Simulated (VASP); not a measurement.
# Al (P6_3/mmc) in VASP: further runs

Al is run at these levels: PBEsol; tasks: relaxation of cell and atoms, single point.

All numbers are computed with VASP 6.6.1; they aren't measurements. Logs are shortened: lines on timing, memory, paths and dates and some standing lists are left out, and cuts for length are marked.

### 1 The cell of the first run

Symmetry: P6_3/mmc, No. 194, hexagonal system. The conventional cell has a = 2.827 Å, b = 2.827 Å, c = 9.186 Å, α = 90.00°, β = 90.00°, γ = 120.00°. Al (site symmetry -3m) has 12 Al at 2.82 to 2.83 Å within 3.7 Å. Within 3.7 Å of Al (site symmetry -6m2) lie 12 Al at 2.82 to 2.83 Å.

This isn't the form of Al at room conditions, which is fcc.

### 2 Relaxation of cell and atoms, PBEsol, target pressure -2 GPa, at which the enthalpy is minimised

The input, INCAR:

```
ALGO = Normal ; EDIFF = 1E-7
EDIFFG = -0.01 ; ENCUT = 500
GGA = PS ; GGA_COMPAT = False
IBRION = 2 ; ISIF = 3
ISMEAR = -1 ; LASPH = True
LCHARG = False ; LREAL = False
LWAVE = False ; NELM = 120
NELMIN = 4 ; NSW = 80
PREC = Accurate ; PSTRESS = -20.0
SIGMA = 0.1
```

The input, KPOINTS:

```
k-points
0
Gamma
  9 9 3
```

The input, POSCAR:

```
Al
1.0
    2.8270770000      0.0000000000      0.0000000000
   -1.4135390000      2.4483210000      0.0000000000
    0.0000000000      0.0000000000      9.1859930000
Al
4
Direct
    0.0000000000      0.0000000000      0.0000000000
    0.3333333333      0.6666666667      0.2500000000
    0.0000000000      0.0000000000      0.5000000000
    0.6666666667      0.3333333333      0.7500000000
```

Potentials or basis: VASP PAW PBE potentials, release 64 (Al).

Started as:

```
$ cat potpaw_PBE.64/Al/POTCAR > POTCAR
$ mpirun -np 1 vasp_std > vasp.out
```

OUTCAR:

```text
EDIFF = 1E-7
   EDIFFG = -0.01
   ENCUT = 500
   GGA = PS
   IBRION = 2
   ISIF = 3
   ISMEAR = -1
   LASPH = True
   LREAL = False
   NELM = 120
   NELMIN = 4
   NSW = 80
   PREC = Accurate
   PSTRESS = -20.0

 ion  position               nearest neighbor table
   1  0.000  0.000  0.000-   4 2.82   2 2.82   4 2.82   2 2.82   4 2.82   2 2.82
   2  0.333  0.667  0.250-   1 2.82   3 2.82   1 2.82   3 2.82   1 2.82   3 2.82
   3  0.000  0.000  0.500-   4 2.82   2 2.82   4 2.82   2 2.82   4 2.82   2 2.82
   4  0.667  0.333  0.750-   1 2.82   3 2.82   1 2.82   3 2.82   1 2.82   3 2.82

  LATTYP: Found a hexagonal cell.
 ALAT       =     2.8270770000
 C/A-ratio  =     3.2492899910

  Lattice vectors:

 A1 = (   2.8270770000,   0.0000000000,   0.0000000000)
 A2 = (  -1.4135390000,   2.4483210000,   0.0000000000)
 A3 = (   0.0000000000,   0.0000000000,   9.1859930000)

Analysis of symmetry for initial positions (statically):
=====================================================================
 Subroutine PRICEL returns:
 Original cell was already a primitive cell.

 Routine SETGRP: Setting up the symmetry group for a
 hexagonal supercell.

 Subroutine GETGRP returns: Found 24 space group operations
 (whereof 12 operations were pure point group operations)
 out of a pool of 24 trial point group operations.

The static configuration has the point symmetry D_3d.
 The point group associated with its full space group is D_6h.

Analysis of symmetry for dynamics (positions and initial velocities):
=====================================================================
 Subroutine PRICEL returns:
 Original cell was already a primitive cell.

 Routine SETGRP: Setting up the symmetry group for a
 hexagonal supercell.

 Subroutine GETGRP returns: Found 24 space group operations
 (whereof 12 operations were pure point group operations)
 out of a pool of 24 trial point group operations.

The dynamic configuration has the point symmetry D_3d.
 The point group associated with its full space group is D_6h.

 Subroutine INISYM returns: Found 24 space group operations
 (whereof 12 operations are pure point group operations),
 and found     1 'primitive' translations

----------------------------------------------------------------------------------------

                                     Primitive cell

  volume of cell :      63.5817

  direct lattice vectors                    reciprocal lattice vectors
     2.827077000  0.000000000  0.000000000     0.353722237  0.204221659  0.000000000
    -1.413539000  2.448321000  0.000000000     0.000000000  0.408443174  0.000000000
     0.000000000  0.000000000  9.185993000     0.000000000  0.000000000  0.108861394

  length of vectors
     2.827077000  2.827077683  9.185993000     0.408443273  0.408443174  0.108861394

  position of ions in fractional coordinates (direct lattice)
     0.000000000  0.000000000  0.000000000
     0.333333333  0.666666667  0.250000000
     0.000000000  0.000000000  0.500000000
     0.666666667  0.333333333  0.750000000

  ion indices of the primitive-cell ions
   primitive index   ion index
                 1           1
                 2           2
                 3           3
                 4           4

----------------------------------------------------------------------------------------

 KPOINTS: k-points

Automatic generation of k-mesh.
 Grid dimensions read from file:
 generate k-points for:    9    9    3

 Generating k-lattice:

  Cartesian coordinates                     Fractional coordinates (reciprocal lattice)
     0.039302471  0.022691295  0.000000000     0.111111111  0.000000000  0.000000000
     0.000000000  0.045382575  0.000000000     0.000000000  0.111111111  0.000000000
     0.000000000  0.000000000  0.036287131     0.000000000  0.000000000  0.333333333

  Length of vectors
     0.045382586  0.045382575  0.036287131

  Shift w.r.t. Gamma in fractional coordinates (k-lattice)
     0.000000000  0.000000000  0.000000000

 Subroutine IBZKPT returns following result:
 ===========================================

 Found     24 irreducible k-points:

 Following reciprocal coordinates:
            Coordinates               Weight
  0.000000  0.000000  0.000000      1.000000
  0.111111  0.000000  0.000000      6.000000
  0.222222  0.000000  0.000000      6.000000
  0.333333  0.000000  0.000000      6.000000
  0.444444  0.000000  0.000000      6.000000
  0.111111  0.111111  0.000000      6.000000
[... 16 lines left out ...]
  0.333333  0.222222  0.333333     24.000000
  0.333333  0.333333  0.333333      4.000000
   k-points           NKPTS =     24   k-points in BZ     NKDIM =     24   number of bands    NBANDS=     10
   number of dos      NEDOS =    301   number of ions     NIONS =      4
   total plane-waves  NPLWV =  40320
   dimension x,y,z NGX =    24 NGY =   24 NGZ =   70
   dimension x,y,z NGXF=    48 NGYF=   48 NGZF=  140
   ions per type =               4
   NGX,Y,Z   is equivalent  to a cutoff of  14.11, 14.11, 12.67 a.u.
   NGXF,Y,Z  is equivalent  to a cutoff of  28.23, 28.23, 25.34 a.u.
 SYSTEM =  unknown system
   PREC   = accura    normal or accurate (medium, high low for compatibility)
   ISTART =      0    job   : 0-new  1-cont  2-samecut
   ICHARG =      2    charge: 1-file 2-atom 10-const
   ISPIN  =      1    spin polarized calculation?
   LNONCOLLINEAR =      F non collinear calculations
   LSORBIT =      F    spin-orbit coupling
   LASPH  =      T    aspherical Exc in radial PAW
   ENCUT  =  500.0 eV  36.75 Ry    6.06 a.u.   5.15  5.15 16.75*2*pi/ulx,y,z
   NELM   =    120;   NELMIN=  4; NELMDL= -5     # of ELM steps
   EDIFF  = 0.1E-06   stopping-criterion for ELM
   LREAL  =      F    real-space projection
   EDIFFG = -.1E-01   stopping-criterion for IOM
   NSW    =     80    number of steps for IOM
   IBRION =      2    ionic relax: 0-MD 1-quasi-New 2-CG
   NFREE  =      1    steps in history (QN), initial steepest desc. (CG)
   ISIF   =      3    stress and relaxation
   ISYM   =      2    0-nonsym 1-usesym 2-fastsym
   POTIM  = 0.5000    time-step for ionic-motion
   TEBEG  =    0.0;   TEEND  =   0.0 temperature during run
   PSTRESS=  -20.0 pullay stress
   NELECT =      12.0000    total number of electrons
   NUPDOWN=      -1.0000    fix difference up-down
   EMIN   =  10.00;   EMAX   =-10.00  energy-range for DOS
   EFERMI =   0.00;   METHOD = LEGACY
   ISMEAR =    -1;   SIGMA  =   0.10  broadening in eV -4-tet -1-fermi 0-gaus
   EFERMI_NEDOS =   21; number of points for ismear=-14 and -15
   IALGO  =     38    algorithm
   IMIX   =      4    mixing-type and parameters
     AMIX     =   0.40;   BMIX     =  1.00
     AMIX_MAG =   1.60;   BMIX_MAG =  1.00
  volume/ion in A,a.u.               =      15.90       107.27
  Fermi-wavevector in a.u.,A,eV,Ry     =   0.939055  1.774557 11.997958  0.881825
  Thomas-Fermi vector in A             =   2.066329
   LORBIT       =      0    0 simple, 1 ext, 2 COOP (PROOUT), +10 PAW based schemes
   GGA     = PS    functional components
   LHFCALC =     F    Hartree Fock is set to
   AEXX    =    0.0000 exact exchange contribution
   IVDW    =     0    specifies the selected vdW correction
   LEPSILON=     F    determine dielectric tensor
   LRPA    =     F    only Hartree local field effects (RPA)
 conjugate gradient relaxation of ions
 non-spin polarized calculation
  energy-cutoff  :      500.00
  volume of cell :       63.58
 maximum number of plane-waves:      1631
 NGX is ok and might be reduce to    24

--------------------------------------- Ionic step        1  -------------------------------------------

 number of electron      12.0000000 magnetization

 Free energy of the ion-electron system (eV)
  ---------------------------------------------------
  ext. energy  EPLUGINS =         0.00000000
  ---------------------------------------------------
  free energy    TOTEN  =       -16.32209977 eV

  energy without entropy =      -16.26524630  energy(sigma->0) =      -16.29367304

------------------------ aborting loop because EDIFF is reached ----------------------------------------

  FORCE on cell =-STRESS in cart. coord.  units (eV):
  Direction    XX          YY          ZZ          XY          YZ          ZX
  --------------------------------------------------------------------------------------
  -------------------------------------------------------------------------------------
  Total        0.3135079      0.3135081      1.4326157     -0.0000001     -0.0000000      0.0000000
  in kB        7.8999987      7.9000019     36.1000809     -0.0000016     -0.0000000      0.0000000
  external PRESSURE =      37.3000272 kB  Pullay stress =     -20.0000000 kB

 VOLUME and BASIS-vectors are now :
 -----------------------------------------------------------------------------
  energy-cutoff  :      500.00
  volume of cell :       63.58
      direct lattice vectors                 reciprocal lattice vectors
     2.827077000  0.000000000  0.000000000     0.353722237  0.204221659  0.000000000
    -1.413539000  2.448321000  0.000000000     0.000000000  0.408443174  0.000000000
     0.000000000  0.000000000  9.185993000     0.000000000  0.000000000  0.108861394
[... 130 lines left out ...]
  FREE ENERGIE OF THE ION-ELECTRON SYSTEM (eV)
  ---------------------------------------------------
  free  energy   TOTEN  =       -16.3252767358 eV

  energy  without entropy=      -16.2733514629  energy(sigma->0) =      -16.29931410

  enthalpy is  TOTEN    =       -17.1576051760 eV   P V=       -0.8323284402

--------------------------------------- Ionic step        5  -------------------------------------------

 number of electron      12.0000000 magnetization

 Free energy of the ion-electron system (eV)
  ---------------------------------------------------
  ext. energy  EPLUGINS =         0.00000000
  ---------------------------------------------------
  free energy    TOTEN  =       -16.32566434 eV

  energy without entropy =      -16.27399768  energy(sigma->0) =      -16.29983101

 E-fermi :   7.7903     XC(G=0): -10.2219

 val. band max:        7.7775175433   @ k =   0.3333   0.2222   0.3333
 cond. band min:       7.9736802410   @ k =   0.2222   0.2222   0.3333
 fundamental gap:      0.1961626977
 Fermi energy:         7.7902727083

 k-point     1 :       0.0000    0.0000    0.0000
  band No.  band energies     occupation
      1      -3.2156      2.00000
      2      -1.5722      2.00000
      3      -1.5698      2.00000
      4       3.2140      2.00000
      5       3.2999      2.00000
      6      10.9789      0.00000
      7      10.9885      0.00000
      8      18.6515      0.00000
      9      18.6515      0.00000
     10      18.8333      0.00000

 k-point     2 :       0.1111    0.0000    0.0000
  band No.  band energies     occupation
      1      -2.9165      2.00000
      2      -1.2765      2.00000
      3      -1.2741      2.00000
      4       3.4919      2.00000
      5       3.5923      2.00000
      6      11.2177      0.00000
      7      11.2388      0.00000
      8      15.0129      0.00000
      9      16.3501      0.00000
     10      16.4449      0.00000
[... 306 lines left out ...]
 POSITION                                       TOTAL-FORCE (eV/Angst)
 -----------------------------------------------------------------------------------
     -0.00000      0.00000     -0.00000         0.000000      0.000000      0.000000
     -0.00000      1.64685      2.36475         0.000000      0.000000     -0.000000
      0.00000     -0.00000      4.72949         0.000000      0.000000      0.000000
      1.42621      0.82342      7.09424        -0.000000     -0.000000      0.000000
 -----------------------------------------------------------------------------------
    total drift:                               -0.000000      0.000000      0.000000

  FREE ENERGIE OF THE ION-ELECTRON SYSTEM (eV)
  ---------------------------------------------------
  free  energy   TOTEN  =       -16.3256643429 eV

  energy  without entropy=      -16.2739976811  energy(sigma->0) =      -16.29983101

  enthalpy is  TOTEN    =       -17.1576626881 eV   P V=       -0.8319983452

 reached required accuracy - stopping structural energy minimisation
```

Run time: 54 s. Hardware: 1 thread of Intel Xeon (Emerald Rapids), shared host; peak memory 0.18 GiB.

Results:

```yaml
Free_energy: -16.3257 eV
Relaxed_volume: 16.66 Å³/atom
Relaxed_cell: a = 2.852 Å, b = 2.852 Å, c = 9.459 Å, α = 90.00°, β = 90.00°, γ = 120.00°
Space_group_after_relaxing_to_0.1_Å: P6_3/mmc (No. 194)
Energy_change_on_relaxing_the_run_minimises_the_enthalpy: -0.9 meV/atom
Ionic_steps: 5
Pressure_after_relaxing: -2.0 GPa
Band_gap_on_the_k_mesh: zero (bands 6 and 7 overlap by 5.01 eV)
```

Step by step:
| step | energy change (eV) | largest force (eV/Å) | pressure (GPa) | volume (Å³) |
| --- | --- | --- | --- | --- |
| 1 | 0.0000 | 0.0000 | 1.73 | 63.58 |
| 2 | 0.0031 | 0.0000 | -2.47 | 67.04 |
| 3 | -0.0003 | 0.0000 | -2.20 | 66.79 |
| 4 | -0.0032 | 0.0000 | -2.06 | 66.68 |
| 5 | -0.0036 | 0.0000 | -2.03 | 66.65 |

Final structure:
```
Al
1.0
     2.85242    0.00000    0.00000
    -1.42621    2.47027    0.00000
     0.00000    0.00000    9.45898
Al
4
Direct
  0.00000 0.00000 0.00000
  0.33333 0.66667 0.25000
  0.00000 0.00000 0.50000
  0.66667 0.33333 0.75000
```

Levels at points of the mesh, in eV from the Fermi level:
```tsv
k point	band 1	band 2	band 3	band 4	band 5	band 6	band 7	band 8	band 9	band 10
(0.00, 0.00, 0.00)	-11.01	-9.36	-9.36	-4.58	-4.49	3.19	3.20	10.86	10.86	11.04
```

Caveat: the cell is relaxed towards a set pressure, so the run minimises the enthalpy, not the energy; the PAW data sets were made with another functional, which shifts forces and pressure a little.

### 3 Single point, PBEsol

This run uses another cell than the first one, of 15.36 Å³/atom.

The input, INCAR:

```
ALGO = Normal
EDIFF = 1E-6
ENCUT = 500
GGA = PS
GGA_COMPAT = False
ISIF = 2
ISMEAR = -1
LASPH = True
LCHARG = True
LELF = True
LREAL = False
LVHAR = True
LWAVE = False
NBANDS = 14
NELM = 120
PREC = Accurate
SIGMA = 0.1
```

KPOINTS is that of step 2.

The input, POSCAR:

```
Al
1.0
    2.7793816257      0.0000002838      0.0000000000
   -1.3896910586      2.4070149528      0.0000000000
    0.0000000000      0.0000000000      9.1851863072
Al
4
Direct
    0.0000000000      0.0000000000      0.0000000000
    0.3333333333      0.6666666667      0.2500000000
    0.0000000000      0.0000000000      0.5000000000
    0.6666666667      0.3333333333      0.7500000000
```

Potentials or basis: VASP PAW PBE potentials, release 64 (Al).

Started as:

```
$ cat potpaw_PBE.64/Al/POTCAR > POTCAR
$ mpirun -np 1 vasp_std > vasp.out
```

Wall time 23 s (1 thread of Intel Xeon 8481C, shared host); peak memory 0.16 GiB.

It converged, with:

```
Free energy            : -16.2845 eV
Pressure               : 5.1 GPa
Band gap on the k mesh : zero (bands 6 and 7 overlap by 5.25 eV)
```

Levels at points of the mesh, in eV from the Fermi level:
| k point | band 2 | band 3 | band 4 | band 5 | band 6 | band 7 | band 8 | band 9 |
| --- | --- | --- | --- | --- | --- | --- | --- | --- |
| (0.00, 0.00, 0.00) | -9.83 | -9.82 | -4.88 | -4.56 | 3.41 | 3.43 | 11.46 | 11.46 |

Caveat: the cell stands under pressure; the PAW data sets were made with another functional, which shifts forces and pressure a little.

### 4 Relaxation of cell and atoms, PBEsol, target pressure 10 GPa, at which the enthalpy is minimised

The input, INCAR:

```
SYSTEM = Al
PREC = Accurate ; ENCUT = 500
EDIFF = 1E-7 ; ISMEAR = -1
SIGMA = 0.1 ; LREAL = .False.
LASPH = .True. ; NELM = 120
ALGO = Normal ; ISIF = 3
LWAVE = .False. ; LCHARG = .False.
GGA = PS ; IBRION = 2
NSW = 80 ; EDIFFG = -0.01
PSTRESS = 100.0 ; GGA_COMPAT = .False.
NELMIN = 4
```

The input, KPOINTS:

```
Automatic mesh
0
Gamma
  9 9 3
  0 0 0
```

The input, POSCAR:

```
Al
1.0
    2.8270770000      0.0000000000      0.0000000000
   -1.4135390000      2.4483210000      0.0000000000
    0.0000000000      0.0000000000      9.1859930000
Al
4
Direct
    0.0000000000      0.0000000000      0.0000000000
    0.3333333333      0.6666666667      0.2500000000
    0.0000000000      0.0000000000      0.5000000000
    0.6666666667      0.3333333333      0.7500000000
```

Started as:

```
$ cat potpaw_PBE.64/Al/POTCAR > POTCAR
$ mpirun -np 1 vasp_std > vasp.out
```

Run time: 36 s. Hardware: 1 thread of Intel Xeon 8481C, shared host; peak memory 0.18 GiB.

Results (log left out):

* Free energy: -16.1630 eV
* Relaxed volume: 14.71 Å³/atom
* Relaxed cell: a = 2.741 Å, b = 2.741 Å, c = 9.040 Å, α = 90.00°, β = 90.00°, γ = 120.00°
* Space group after relaxing (to 0.1 Å): P6_3/mmc (No. 194)
* Energy change on relaxing (the run minimises the enthalpy): +39.8 meV/atom
* Ionic steps: 8
* Pressure after relaxing: 10.0 GPa
* Band gap on the k mesh: zero (bands 6 and 7 overlap by 5.38 eV)

The path:
| step | energy change (eV) | largest force (eV/Å) | pressure (GPa) | volume (Å³) |
| --- | --- | --- | --- | --- |
| 1 | 0.0000 | 0.0000 | 1.73 | 63.58 |
| 2 | 0.3601 | 0.0000 | 15.88 | 56.32 |
| 3 | 0.1635 | 0.0000 | 10.09 | 58.78 |
| 4 | 0.1694 | 0.0000 | 10.29 | 58.68 |
| 5 | 0.1661 | 0.0000 | 10.24 | 58.72 |
| 6 | 0.1660 | 0.0000 | 10.24 | 58.72 |
| 7 | 0.1551 | 0.0000 | 9.87 | 58.90 |
| 8 | 0.1591 | 0.0000 | 10.01 | 58.83 |

Final structure:
```
Al
1.0
     2.74123    0.00000    0.00000
    -1.37062    2.37398    0.00000
     0.00000    0.00000    9.04034
Al
4
Direct
  0.00000 0.00000 0.00000
  0.33333 0.66667 0.25000
  0.00000 0.00000 0.50000
  0.66667 0.33333 0.75000
```

Levels at points of the mesh, in eV from the Fermi level:
| k point | band 2 | band 3 | band 4 | band 5 | band 6 | band 7 | band 8 | band 9 |
| --- | --- | --- | --- | --- | --- | --- | --- | --- |
| (0.00, 0.00, 0.00) | -10.09 | -10.08 | -5.05 | -4.60 | 3.54 | 3.56 | 11.78 | 11.78 |

Caveat: the cell is relaxed towards a set pressure, so the run minimises the enthalpy, not the energy; the PAW data sets were made with another functional, which shifts forces and pressure a little.

### 5 The runs side by side

| task | cell | gap on the mesh (eV) | pressure (GPa) |
| --- | --- | --- | --- |
| relaxation of cell and atoms | relaxed to -2 GPa from a = 2.827, b = 2.827, c = 9.186 Å, angles 90.0, 90.0, 120.0°, 4 atoms | none | -2.0 |
| single point | a = 2.779, b = 2.779, c = 9.185 Å, angles 90.0, 90.0, 120.0°, 4 atoms | none | 5.1 |
| relaxation of cell and atoms | relaxed to 10 GPa from a = 2.827, b = 2.827, c = 9.186 Å, angles 90.0, 90.0, 120.0°, 4 atoms | none | 10.0 |

Alike in all rows: level PBEsol; potentials or basis VASP PAW PBE potentials, release 64 (Al); no spin polarisation; k mesh 9 × 9 × 3; cutoff (eV) 500; smearing fermi-dirac 0.1 eV.

Caveats: the PAW data sets were made with another functional, which shifts forces and pressure a little; the cell is relaxed towards a set pressure, so the run minimises the enthalpy, not the energy (at least some runs); the cell stands under pressure (at least some runs).

Total energies depend on the potentials used, so only differences within one code and one set of settings carry meaning.

The gap in the log of VASP goes by the Fermi energy; the results here count the filled bands.